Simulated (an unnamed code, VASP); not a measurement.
## Two plane-wave programs on Mg4Cd

```
Mg Cd
1.0
     2.40573   -5.26554    0.00000
     2.40573    5.26554    0.00000
     0.00000    0.00000    4.85604
Mg Cd
4 1
Direct
  0.65064 0.34936 0.00000
  0.84475 0.15525 0.50000
  0.34936 0.65064 0.00000
  0.15525 0.84475 0.50000
  0.50000 0.50000 0.50000
```

Change from the starting cell: relaxed end of: species swapped into the SnI4 type (P-43m, No. 215).

Alike in both runs: functional PBE; k mesh 8 × 8 × 8; occupations gaussian, width 0.1 eV; no spin polarisation.

The unnamed code relaxed the structure, and its values are those at the end. VASP's run is a single point on that final structure, the one shown.

|  | VASP | unnamed code |
| --- | --- | --- |
| version | VASP 6.6.1 | unnamed code |
| potentials or method | VASP PAW PBE potentials, release 64 (Mg, Cd) | scalar-relativistic, plane waves, PAW |
| plane-wave cutoff (eV) | 520 | 420 |
| valence electrons in the cell | 20 | 60 |

|  | VASP | unnamed code | unnamed code less VASP |
| --- | --- | --- | --- |
| gap on the k mesh at the Fermi level (eV) | none | none | - |
| pressure (GPa) | -0.1 | 0.0 | +0.07 |

A gap of «none» marks a metal or a gap that the smearing closes. With one functional, cell and mesh, what is left measures potentials, basis and numerics. VASP's potentials hold 20 valence electrons a cell and the unnamed code's 60, so a difference there can come from the potentials and not from the codes.

How long it took:

- unnamed code: 19 s of wall time on 1 thread of an AMD EPYC 9R45 (Zen 5), started by `dft run input.yaml --threads 1 --pin off --max-ram 3072MiB --backend cpu --events-out ev --progress --plain --runs-dir out`.

Each run was timed once on a host shared with other jobs, which can slow it. The unnamed code's time covers its whole relaxation, of 2 steps. The unnamed code was a development build. These times show the scale of the cost.
